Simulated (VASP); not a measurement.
**InP: single point with PBE**

Crystal: InP.

```xyz
2
Lattice="0.0000 2.9800 2.9800 2.9800 0.0000 2.9800 2.9800 2.9800 0.0000" Properties=species:S:1:pos:R:3 pbc="T T T"
In    0.0000    0.0000    0.0000
P     1.4900    1.4900    1.4900
```

```
Program                : VASP 6.6.1
Task                   : single point
Functional             : PBE
Potentials or basis    : VASP PAW PBE potentials, release 64 (In_d, P)
Cutoff                 : 500 eV
k mesh                 : 8 × 8 × 8
Occupations            : gaussian, width 0.02 eV
Spin                   : no spin polarisation
Dipole correction      : no
Further INCAR settings : ALGO = Normal; EDIFF = 1e-06; NBANDS = 16
```

The pressure is -0.1 GPa and the band gap on the k mesh is 0.44 eV.

Levels at points of the mesh, in eV from the valence-band top:
```csv
k point,band 7,band 8,band 9,band 10,band 11,band 12
"(0.00, 0.00, 0.00)",0.00,0.00,0.00,0.44,4.09,4.09
"(0.50, 0.00, 0.00)",-5.47,-0.90,-0.90,1.38,4.80,4.80
"(0.50, 0.50, 0.00)",-5.54,-2.16,-2.16,1.85,2.26,8.91
```

Run time: 13 s on 1 thread of Intel Xeon 8481C, with other jobs on the host, peak memory 0.18 GiB.

Caveat: semilocal functionals underestimate gaps, and a narrow one can read as zero; spin-orbit coupling is left out, which moves the levels of the heavy elements.
